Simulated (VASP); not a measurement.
# K3HF4 (R-3m) in VASP: single point with PBE

Aim: the single point of K3HF4 with PBE.

Program: VASP 6.6.1. These are calculated values, not measurements. Logs are shortened: lines on timing, memory, paths and dates and some standing lists are left out, and cuts for length are marked.

### 1 The cell of the first run

It takes space group R-3m (No. 166, trigonal). The conventional cell has a = 4.393 Å, b = 4.393 Å, c = 22.957 Å, α = 90.00°, β = 90.00°, γ = 120.00°. K (site symmetry 3m) has 8 F at 2.51 to 3.37 Å and 3 H at 3.01 Å and 3 K at 3.36 Å within 3.4 Å. K (site symmetry -3m) has 8 F at 2.79 to 2.94 Å and 6 K at 3.36 Å within 3.7 Å. H (site symmetry -3m) has 8 F at 2.66 to 2.69 Å and 6 K at 3.01 Å within 3.5 Å. Within 3.5 Å of F (site symmetry 3m) lie 1 H at 2.66 Å and 7 K at 2.74 to 3.37 Å and 6 F at 3.10 to 3.45 Å. Within 3.3 Å of F (site symmetry 3m) lie 5 K at 2.51 to 2.94 Å and 3 H at 2.69 Å and 6 F at 3.09 to 3.10 Å.

The cell was generated, and may not be a known phase.

### 2 Single point, PBE

INCAR

```
SYSTEM = K3HF4
ALGO = Normal ; EDIFF = 1E-6
ENCUT = 600 ; GGA = PE
GGA_COMPAT = .FALSE. ; ISIF = 2
ISMEAR = 0 ; LASPH = .TRUE.
LCHARG = .FALSE. ; LREAL = .FALSE.
LWAVE = .FALSE. ; NBANDS = 38
NELM = 120 ; PREC = Accurate
SIGMA = 0.15
```

KPOINTS

```
k-points
0
G
  3 3 3
  0 0 0
```

POSCAR

```
K3HF4
1.0
    2.1966096341      1.2682131636      7.6524605034
   -2.1966096341      1.2682131636      7.6524605034
    0.0000000000     -2.5364263271      7.6524605034
K H F
3 1 4
Direct
    0.7374750233      0.7374750233      0.7374750233
    0.2625249767      0.2625249767      0.2625249767
    0.5000000000      0.5000000000      0.5000000000
    0.0000000000      0.0000000000      0.0000000000
    0.1158747961      0.1158747961      0.1158747961
    0.6281571924      0.6281571924      0.6281571924
    0.8841252039      0.8841252039      0.8841252039
    0.3718428076      0.3718428076      0.3718428076
```

Potentials or basis: VASP PAW PBE potentials, release 64 (K_sv, H, F).

Command:

```sh
$ cat potpaw_PBE.64/K_sv/POTCAR potpaw_PBE.64/H/POTCAR potpaw_PBE.64/F/POTCAR > POTCAR
$ mpirun -np 1 vasp_std > vasp.out
```

OUTCAR:

```text
SYSTEM = K3HF4
   EDIFF = 1E-6
   ENCUT = 600
   GGA = PE
   ISIF = 2
   ISMEAR = 0
   LASPH = .TRUE.
   LREAL = .FALSE.
   NELM = 120
   PREC = Accurate

 ion  position               nearest neighbor table
   1  0.737  0.737  0.737-   6 2.51   8 2.64   8 2.64   8 2.64   5 2.74   5 2.74   5 2.74   3 3.36
                             3 3.36   3 3.36
   2  0.263  0.263  0.263-   8 2.51   6 2.64   6 2.64   6 2.64   7 2.74   7 2.74   7 2.74   3 3.36
                             3 3.36   3 3.36
   3  0.500  0.500  0.500-   5 2.79   5 2.79   7 2.79   7 2.79   5 2.79   7 2.79   1 3.36   2 3.36
                             1 3.36   2 3.36   1 3.36   2 3.36
   4  0.000  0.000  0.000-
   5  0.116  0.116  0.116-   1 2.74   1 2.74   1 2.74   3 2.79   3 2.79   3 2.79
   6  0.628  0.628  0.628-   1 2.51   2 2.64   2 2.64   2 2.64
   7  0.884  0.884  0.884-   2 2.74   2 2.74   2 2.74   3 2.79   3 2.79   3 2.79
   8  0.372  0.372  0.372-   2 2.51   1 2.64   1 2.64   1 2.64

  LATTYP: Found a trigonal (rhomboedric) cell.
 ALAT       =     8.0618614643
 COS(alpha) =     0.8515209768

  Lattice vectors:

 A1 = (   2.1966096341,   1.2682131636,   7.6524605034)
 A2 = (  -2.1966096341,   1.2682131636,   7.6524605034)
 A3 = (   0.0000000000,  -2.5364263271,   7.6524605034)

Analysis of symmetry for initial positions (statically):
=====================================================================
 Subroutine PRICEL returns:
 Original cell was already a primitive cell.

 Routine SETGRP: Setting up the symmetry group for a
 trigonal (rhombohedral) supercell.

 Subroutine GETGRP returns: Found 12 space group operations
 (whereof 12 operations were pure point group operations)
 out of a pool of 12 trial point group operations.

The static configuration has the point symmetry D_3d.

Analysis of symmetry for dynamics (positions and initial velocities):
=====================================================================
 Subroutine PRICEL returns:
 Original cell was already a primitive cell.

 Routine SETGRP: Setting up the symmetry group for a
 trigonal (rhombohedral) supercell.

 Subroutine GETGRP returns: Found 12 space group operations
 (whereof 12 operations were pure point group operations)
 out of a pool of 12 trial point group operations.

The dynamic configuration has the point symmetry D_3d.

 Subroutine INISYM returns: Found 12 space group operations
 (whereof 12 operations are pure point group operations),
 and found     1 'primitive' translations

----------------------------------------------------------------------------------------

                                     Primitive cell

  volume of cell :     127.9079

  direct lattice vectors                    reciprocal lattice vectors
     2.196609634  1.268213164  7.652460503     0.227623512  0.131418496  0.043558975
    -2.196609634  1.268213164  7.652460503    -0.227623512  0.131418496  0.043558975
     0.000000000 -2.536426327  7.652460503     0.000000000 -0.262836992  0.043558975

  length of vectors
     8.061861464  8.061861464  8.061861464     0.266421975  0.266421975  0.266421975

  position of ions in fractional coordinates (direct lattice)
     0.737475023  0.737475023  0.737475023
     0.262524977  0.262524977  0.262524977
     0.500000000  0.500000000  0.500000000
     0.000000000  0.000000000  0.000000000
     0.115874796  0.115874796  0.115874796
     0.628157192  0.628157192  0.628157192
     0.884125204  0.884125204  0.884125204
     0.371842808  0.371842808  0.371842808

  ion indices of the primitive-cell ions
   primitive index   ion index
                 1           1
                 2           2
                 3           3
                 4           4
                 5           5
                 6           6
                 7           7
                 8           8

----------------------------------------------------------------------------------------

 KPOINTS: k-points

Automatic generation of k-mesh.
 Grid dimensions read from file:
 generate k-points for:    3    3    3

 Generating k-lattice:

  Cartesian coordinates                     Fractional coordinates (reciprocal lattice)
     0.075874504  0.043806165  0.014519658     0.333333333  0.000000000  0.000000000
    -0.075874504  0.043806165  0.014519658     0.000000000  0.333333333  0.000000000
     0.000000000 -0.087612331  0.014519658     0.000000000  0.000000000  0.333333333

  Length of vectors
     0.088807325  0.088807325  0.088807325

  Shift w.r.t. Gamma in fractional coordinates (k-lattice)
     0.000000000  0.000000000  0.000000000

 Subroutine IBZKPT returns following result:
 ===========================================

 Found      6 irreducible k-points:

 Following reciprocal coordinates:
            Coordinates               Weight
  0.000000  0.000000  0.000000      1.000000
  0.333333 -0.000000  0.000000      6.000000
  0.333333  0.333333  0.000000      6.000000
 -0.333333  0.333333  0.000000      6.000000
  0.333333  0.333333  0.333333      2.000000
 -0.333333  0.333333  0.333333      6.000000
   k-points           NKPTS =      6   k-points in BZ     NKDIM =      6   number of bands    NBANDS=     38
   number of dos      NEDOS =    301   number of ions     NIONS =      8
   total plane-waves  NPLWV = 262144
   dimension x,y,z NGX =    64 NGY =   64 NGZ =   64
   dimension x,y,z NGXF=   128 NGYF=  128 NGZF=  128
   ions per type =               3   1   4
   NGX,Y,Z   is equivalent  to a cutoff of  13.20, 13.20, 13.20 a.u.
   NGXF,Y,Z  is equivalent  to a cutoff of  26.40, 26.40, 26.40 a.u.
 SYSTEM =  K3HF4
   PREC   = accura    normal or accurate (medium, high low for compatibility)
   ISTART =      0    job   : 0-new  1-cont  2-samecut
   ICHARG =      2    charge: 1-file 2-atom 10-const
   ISPIN  =      1    spin polarized calculation?
   LNONCOLLINEAR =      F non collinear calculations
   LSORBIT =      F    spin-orbit coupling
   LASPH  =      T    aspherical Exc in radial PAW
   ENCUT  =  600.0 eV  44.10 Ry    6.64 a.u.  16.10 16.10 16.10*2*pi/ulx,y,z
   NELM   =    120;   NELMIN=  2; NELMDL= -5     # of ELM steps
   EDIFF  = 0.1E-05   stopping-criterion for ELM
   LREAL  =      F    real-space projection
   EDIFFG = 0.1E-04   stopping-criterion for IOM
   NSW    =      0    number of steps for IOM
   IBRION =     -1    ionic relax: 0-MD 1-quasi-New 2-CG
   NFREE  =      0    steps in history (QN), initial steepest desc. (CG)
   ISIF   =      2    stress and relaxation
   ISYM   =      2    0-nonsym 1-usesym 2-fastsym
   POTIM  = 0.5000    time-step for ionic-motion
   TEBEG  =    0.0;   TEEND  =   0.0 temperature during run
   PSTRESS=    0.0 pullay stress
   NELECT =      56.0000    total number of electrons
   NUPDOWN=      -1.0000    fix difference up-down
   EMIN   =  10.00;   EMAX   =-10.00  energy-range for DOS
   EFERMI =   0.00;   METHOD = LEGACY
   ISMEAR =     0;   SIGMA  =   0.15  broadening in eV -4-tet -1-fermi 0-gaus
   EFERMI_NEDOS =   21; number of points for ismear=-14 and -15
   IALGO  =     38    algorithm
   IMIX   =      4    mixing-type and parameters
     AMIX     =   0.40;   BMIX     =  1.00
     AMIX_MAG =   1.60;   BMIX_MAG =  1.00
  volume/ion in A,a.u.               =      15.99       107.90
  Fermi-wavevector in a.u.,A,eV,Ry     =   1.243097  2.349113 21.024948  1.545290
  Thomas-Fermi vector in A             =   2.377423
   LORBIT       =      0    0 simple, 1 ext, 2 COOP (PROOUT), +10 PAW based schemes
   GGA     = PE    functional components
   LHFCALC =     F    Hartree Fock is set to
   AEXX    =    0.0000 exact exchange contribution
   IVDW    =     0    specifies the selected vdW correction
   LEPSILON=     F    determine dielectric tensor
   LRPA    =     F    only Hartree local field effects (RPA)
 non-spin polarized calculation
 Gauss-broadening in eV      SIGMA  =   0.15
  energy-cutoff  :      600.00
  volume of cell :      127.91
 maximum number of plane-waves:      4289
   NGX = 33   NGY = 33   NGZ = 33

 number of electron      56.0000001 magnetization

 Free energy of the ion-electron system (eV)
  ---------------------------------------------------
  ext. energy  EPLUGINS =         0.00000000
  ---------------------------------------------------
  free energy    TOTEN  =       -27.79402121 eV

  energy without entropy =      -27.79350582  energy(sigma->0) =      -27.79376351

 E-fermi :  -2.5907     XC(G=0):  -8.7812

 val. band max:       -2.9269987319   @ k =   0.3333  -0.0000   0.0000
 cond. band min:      -2.3446908731   @ k =   0.0000   0.0000   0.0000
 fundamental gap:      0.5823078589
 Fermi energy:        -2.5907293350

 k-point     1 :       0.0000    0.0000    0.0000
  band No.  band energies     occupation
      1     -29.4157      2.00000
      2     -28.5942      2.00000
      3     -28.5716      2.00000
      4     -22.0595      2.00000
      5     -21.9506      2.00000
      6     -21.7298      2.00000
[... 30 lines left out ...]
     37       8.7814      0.00000
     38       8.7814      0.00000

 k-point     2 :       0.3333   -0.0000    0.0000
  band No.  band energies     occupation
      1     -29.3995      2.00000
      2     -28.5787      2.00000
      3     -28.5628      2.00000
      4     -22.0554      2.00000
      5     -21.9912      2.00000
      6     -21.7538      2.00000
[... 30 lines left out ...]
     37       8.7501      0.00000
     38       9.2354      0.00000

 k-point     3 :       0.3333    0.3333    0.0000
  band No.  band energies     occupation
      1     -29.3995      2.00000
      2     -28.5803      2.00000
      3     -28.5612      2.00000
      4     -22.0576      2.00000
      5     -21.9903      2.00000
      6     -21.7476      2.00000
[... 30 lines left out ...]
     37       8.7698      0.00000
     38       9.3033      0.00000

 k-point     4 :      -0.3333    0.3333    0.0000
  band No.  band energies     occupation
      1     -29.3916      2.00000
      2     -28.5645      2.00000
      3     -28.5645      2.00000
      4     -22.0289      2.00000
      5     -22.0259      2.00000
      6     -21.7506      2.00000
[... 30 lines left out ...]
     37       8.5678      0.00000
     38       8.8748      0.00000

 k-point     5 :       0.3333    0.3333    0.3333
  band No.  band energies     occupation
      1     -29.4153      2.00000
      2     -28.6018      2.00000
      3     -28.5644      2.00000
      4     -22.0628      2.00000
      5     -21.9473      2.00000
      6     -21.7184      2.00000
[... 30 lines left out ...]
     37       8.7602      0.00000
     38       8.7602      0.00000

 k-point     6 :      -0.3333    0.3333    0.3333
  band No.  band energies     occupation
      1     -29.3994      2.00000
      2     -28.5810      2.00000
      3     -28.5607      2.00000
      4     -22.0594      2.00000
      5     -21.9881      2.00000
      6     -21.7480      2.00000
[... 30 lines left out ...]
     37       8.1401      0.00000
     38       9.2682      0.00000

------------------------ aborting loop because EDIFF is reached ----------------------------------------

  FORCE on cell =-STRESS in cart. coord.  units (eV):
  Direction    XX          YY          ZZ          XY          YZ          ZX
  --------------------------------------------------------------------------------------
  -------------------------------------------------------------------------------------
  Total       -0.3777033     -0.3777033     -0.0605468      0.0000000     -0.0000000      0.0000000
  in kB       -4.7311195     -4.7311195     -0.7584110      0.0000000     -0.0000000      0.0000000
  external PRESSURE =      -3.4068833 kB  Pullay stress =       0.0000000 kB

 VOLUME and BASIS-vectors are now :
 -----------------------------------------------------------------------------
  energy-cutoff  :      600.00
  volume of cell :      127.91
      direct lattice vectors                 reciprocal lattice vectors
     2.196609634  1.268213164  7.652460503     0.227623512  0.131418496  0.043558975
    -2.196609634  1.268213164  7.652460503    -0.227623512  0.131418496  0.043558975
     0.000000000 -2.536426327  7.652460503     0.000000000 -0.262836992  0.043558975

 POSITION                                       TOTAL-FORCE (eV/Angst)
 -----------------------------------------------------------------------------------
      0.00000      0.00000     16.93050         0.000000      0.000000      0.005518
      0.00000      0.00000      6.02689         0.000000     -0.000000     -0.005518
      0.00000      0.00000     11.47869         0.000000     -0.000000      0.000000
      0.00000      0.00000      0.00000         0.000000     -0.000000      0.000000
      0.00000      0.00000      2.66018         0.000000      0.000000      0.036126
      0.00000      0.00000     14.42084         0.000000     -0.000000     -0.004662
      0.00000      0.00000     20.29720         0.000000     -0.000000     -0.036126
      0.00000      0.00000      8.53654         0.000000      0.000000      0.004662
 -----------------------------------------------------------------------------------
    total drift:                                0.000000     -0.000000     -0.000000

  FREE ENERGIE OF THE ION-ELECTRON SYSTEM (eV)
  ---------------------------------------------------
  free  energy   TOTEN  =       -27.7940212088 eV

  energy  without entropy=      -27.7935058195  energy(sigma->0) =      -27.79376351
```

Wall time 2.6 min (1 thread of Intel Xeon (Emerald Rapids), shared host); peak memory 0.54 GiB.

What came out:

```yaml
Free_energy: -27.7940 eV
Pressure: -0.3 GPa
Largest_force: 0.036 eV/Å
Band_gap_on_the_k_mesh: 0.58 eV (least direct gap 0.60 eV)
```

Forces in eV/Å, atoms in the order of the input:
```
K    0.000  0.000  0.006
K    0.000  0.000 -0.006
K    0.000  0.000  0.000
H    0.000  0.000  0.000
F    0.000  0.000  0.036
F    0.000  0.000 -0.005
F    0.000  0.000 -0.036
F    0.000  0.000  0.005
```

Levels at points of the mesh, in eV from the valence-band top:
| k point | band 25 | band 26 | band 27 | band 28 | band 29 | band 30 | band 31 | band 32 |
| --- | --- | --- | --- | --- | --- | --- | --- | --- |
| (0.00, 0.00, 0.00) | -0.29 | -0.07 | -0.02 | -0.02 | 0.58 | 7.58 | 9.69 | 9.69 |

Caveat: the k points lie up to 0.56 Å⁻¹ apart; semilocal functionals underestimate gaps, and a narrow one can read as zero.
